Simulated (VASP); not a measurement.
# Hf4CN4 in VASP: single point with PBEsol

Aim: the single point of Hf4CN4 with PBEsol.

Program: VASP 6.6.1. These are calculated values, not measurements. Logs are shortened: lines on timing, memory, paths and dates and some standing lists are left out, and cuts for length are marked.

## Step 1: The cell of the first run

The cell holds a slab with vacuum, 9 atoms: a = 3.183 Å, b = 3.183 Å, c = 25.752 Å, α = 90.00°, β = 90.00°, γ = 90.00°.

## Step 2: Single point, PBEsol

The input, INCAR:

```
  ALGO = Normal
  DIPOL = 0.5 0.5 0.482
  EDIFF = 1E-6
  ENCUT = 520
  GGA = PS
  GGA_COMPAT = F
  IDIPOL = 3
  ISIF = 2
  ISMEAR = 0
  LASPH = T
  LCHARG = T
  LDIPOL = T
  LELF = T
  LREAL = F
  LVACPOTAV = T
  LVHAR = T
  LWAVE = F
  NBANDS = 42
  NELM = 120
  NELMDL = -8
  PREC = Accurate
  SIGMA = 0.1
```

The input, KPOINTS:

```
k-points
0
Gamma
  9 9 1
```

The input, POSCAR:

```
Hf4CN4
1.0
    3.1830776023      0.0000000000      0.0000000000
    0.0000000000      3.1830776023      0.0000000000
    0.0000000000      0.0000000000     25.7523272730
Hf N C
4 4 1
Direct
    0.5000000000      0.5000000000      0.3300672560
    0.0000000000      0.0000000000      0.4174681241
    0.5000000000      0.5000000000      0.5047187379
    0.0000000000      0.0000000000      0.5887746984
    0.0000000000      0.0000000000      0.3300672560
    0.5000000000      0.5000000000      0.4174681241
    0.0000000000      0.0000000000      0.5058135820
    0.5000000000      0.5000000000      0.5949915616
    0.6666666667      0.8333333333      0.6509996449
```

Potentials or basis: VASP PAW PBE potentials, release 64 (Hf_pv, N, C).

On the command line:

```console
cat potpaw_PBE.64/Hf_pv/POTCAR potpaw_PBE.64/N/POTCAR potpaw_PBE.64/C/POTCAR > POTCAR
mpirun -np 1 vasp_std > vasp.out
```

OUTCAR:

```text
EDIFF = 1E-6
   ENCUT = 520
   GGA = PS
   ISIF = 2
   ISMEAR = 0
   LASPH = T
   LREAL = F
   NELM = 120
   NELMDL = -8
   PREC = Accurate

 ion  position               nearest neighbor table
   1  0.500  0.500  0.330-   5 2.25   5 2.25   5 2.25   5 2.25   6 2.25   2 3.18   2 3.18   2 3.18
                             2 3.18
   2  0.000  0.000  0.417-   6 2.25   6 2.25   6 2.25   6 2.25   5 2.25   7 2.28   3 3.18   3 3.18
                             3 3.18   3 3.18   1 3.18   1 3.18   1 3.18   1 3.18
   3  0.500  0.500  0.505-   6 2.25   7 2.25   7 2.25   7 2.25   7 2.25   8 2.32   4 3.12   4 3.12
                             4 3.12   4 3.12   2 3.18   2 3.18   2 3.18   2 3.18
   4  0.000  0.000  0.589-   9 1.99   7 2.14   8 2.26   8 2.26   8 2.26   8 2.26   9 2.71   3 3.12
                             3 3.12   3 3.12   3 3.12
   5  0.000  0.000  0.330-   1 2.25   1 2.25   1 2.25   1 2.25   2 2.25
   6  0.500  0.500  0.417-   3 2.25   2 2.25   2 2.25   2 2.25   2 2.25   1 2.25
   7  0.000  0.000  0.506-   4 2.14   3 2.25   3 2.25   3 2.25   3 2.25   2 2.28
   8  0.500  0.500  0.595-   9 1.87   4 2.26   4 2.26   4 2.26   4 2.26   3 2.32
   9  0.667  0.833  0.651-   8 1.87   4 1.99   4 2.71

  LATTYP: Found a simple tetragonal cell.
 ALAT       =     3.1830776023
 C/A-ratio  =     8.0903862521

  Lattice vectors:

 A1 = (   3.1830776023,   0.0000000000,   0.0000000000)
 A2 = (   0.0000000000,   3.1830776023,   0.0000000000)
 A3 = (   0.0000000000,   0.0000000000,  25.7523272730)

Analysis of symmetry for initial positions (statically):
=====================================================================
 Subroutine PRICEL returns:
 Original cell was already a primitive cell.

 Routine SETGRP: Setting up the symmetry group for a
 simple tetragonal supercell.

 Subroutine GETGRP returns: Found  1 space group operations
 (whereof  1 operations were pure point group operations)
 out of a pool of 16 trial point group operations.

The static configuration has the point symmetry C_1 .

Analysis of symmetry for dynamics (positions and initial velocities):
=====================================================================
 Subroutine PRICEL returns:
 Original cell was already a primitive cell.

 Routine SETGRP: Setting up the symmetry group for a
 simple tetragonal supercell.

 Subroutine GETGRP returns: Found  1 space group operations
 (whereof  1 operations were pure point group operations)
 out of a pool of 16 trial point group operations.

The dynamic configuration has the point symmetry C_1 .

[... 125 lines left out ...]
   EMIN   =  10.00;   EMAX   =-10.00  energy-range for DOS
   EFERMI =   0.00;   METHOD = LEGACY
   ISMEAR =     0;   SIGMA  =   0.10  broadening in eV -4-tet -1-fermi 0-gaus
   EFERMI_NEDOS =   21; number of points for ismear=-14 and -15
   IALGO  =     38    algorithm
   IMIX   =      4    mixing-type and parameters
     AMIX     =   0.40;   BMIX     =  1.00
     AMIX_MAG =   1.60;   BMIX_MAG =  1.00
  volume/ion in A,a.u.               =      28.99       195.64
  Fermi-wavevector in a.u.,A,eV,Ry     =   1.024781  1.936556 14.288521  1.050177
  Thomas-Fermi vector in A             =   2.158587
   LORBIT       =      0    0 simple, 1 ext, 2 COOP (PROOUT), +10 PAW based schemes
   GGA     = PS    functional components
   LHFCALC =     F    Hartree Fock is set to
   AEXX    =    0.0000 exact exchange contribution
   IVDW    =     0    specifies the selected vdW correction
   LEPSILON=     F    determine dielectric tensor
   LRPA    =     F    only Hartree local field effects (RPA)
 non-spin polarized calculation
 Gauss-broadening in eV      SIGMA  =   0.10
  energy-cutoff  :      520.00
  volume of cell :      260.92
 maximum number of plane-waves:      7094
   NGX = 11   NGY = 11   NGZ = 95

 dipolmoment           0.000000      0.000000     -0.130424 electrons x Angstroem

 number of electron      63.9999984 magnetization

 dipolmoment           0.000000      0.000000      0.214181 electrons x Angstroem

 Free energy of the ion-electron system (eV)
  ---------------------------------------------------
  ext. energy  EPLUGINS =         0.00000000
  ---------------------------------------------------
  free energy    TOTEN  =       -93.86356643 eV

  energy without entropy =      -93.84274999  energy(sigma->0) =      -93.85315821

 E-fermi :   0.0582     XC(G=0):  -5.6739

 val. band max:        0.0580708179   @ k =  -0.2222   0.1111   0.0000
 cond. band min:       0.1133419167   @ k =  -0.3333   0.1111   0.0000
 fundamental gap:      0.0552710988
 Fermi energy:         0.0582297411

 k-point     1 :       0.0000    0.0000    0.0000
  band No.  band energies     occupation
      1     -31.8853      2.00000
      2     -31.5068      2.00000
      3     -31.3477      2.00000
      4     -31.3397      2.00000
      5     -31.1324      2.00000
      6     -31.1289      2.00000
[... 1069 lines left out ...]
     41       3.1771      0.00000
     42       3.2773      0.00000

 [... further k-points ...]

------------------------ aborting loop because EDIFF is reached ----------------------------------------

  FORCE on cell =-STRESS in cart. coord.  units (eV):
  Direction    XX          YY          ZZ          XY          YZ          ZX
  --------------------------------------------------------------------------------------
  -------------------------------------------------------------------------------------
  Total       -3.2977886     -3.8842322     -0.1730456     -0.2639692     -3.6398430     -4.3748831
  in kB      -20.2498802    -23.8509035     -1.0625768     -1.6208875    -22.3502452    -26.8637167
  external PRESSURE =     -15.0544535 kB  Pullay stress =       0.0000000 kB

 VOLUME and BASIS-vectors are now :
 -----------------------------------------------------------------------------
  energy-cutoff  :      520.00
  volume of cell :      260.92
      direct lattice vectors                 reciprocal lattice vectors
     3.183077602  0.000000000  0.000000000     0.314161364  0.000000000  0.000000000
     0.000000000  3.183077602  0.000000000     0.000000000  0.314161364  0.000000000
     0.000000000  0.000000000 25.752327273     0.000000000  0.000000000  0.038831442

 POSITION                                       TOTAL-FORCE (eV/Angst)
 -----------------------------------------------------------------------------------
      1.59154      1.59154      8.50000         0.028215     -0.002661      1.732224
      0.00000      0.00000     10.75078        -0.047511     -0.103810      0.053873
      1.59154      1.59154     12.99768         0.209647      0.108326      0.354900
      0.00000      0.00000     15.16232         2.441302      1.257890      1.577816
      0.00000      0.00000      8.50000        -0.007371      0.017771     -0.903142
      1.59154      1.59154     10.75078        -0.062348      0.017672     -0.759011
      0.00000      0.00000     13.02588        -0.225691     -0.104010     -1.420693
      1.59154      1.59154     15.32242         0.695026      1.383627     -0.696407
      2.12205      2.65256     16.76476        -3.031268     -2.574806      0.060441
 -----------------------------------------------------------------------------------
    total drift:                                0.000029      0.000262      0.001774

  FREE ENERGIE OF THE ION-ELECTRON SYSTEM (eV)
  ---------------------------------------------------
  free  energy   TOTEN  =       -93.8635664271 eV

  energy  without entropy=      -93.8427499899  energy(sigma->0) =      -93.85315821

 vacuum level on the upper side and lower side of the slab         6.739         2.906
```

It took 25 min on 1 thread of Oxide Virtual Turin-like, shared host; peak memory 0.53 GiB.

What came out:

```
Free energy            : -93.8636 eV
Largest force          : 3.978 eV/Å
Band gap on the k mesh : zero (bands 32 and 33 overlap by 1.84 eV)
```

Forces in eV/Å, atoms in the order of the input:
```
Hf   0.028 -0.003  1.732
Hf  -0.048 -0.104  0.054
Hf   0.210  0.108  0.355
Hf   2.441  1.258  1.578
N   -0.007  0.018 -0.903
N   -0.062  0.018 -0.759
N   -0.226 -0.104 -1.421
N    0.695  1.384 -0.696
C   -3.031 -2.575  0.060
```

Caveat: the PAW data sets were made with another functional, which shifts forces and pressure a little; spin-orbit coupling is left out, which moves the levels of the heavy elements.

The gap in the log of VASP goes by the Fermi energy; the results here count the filled bands.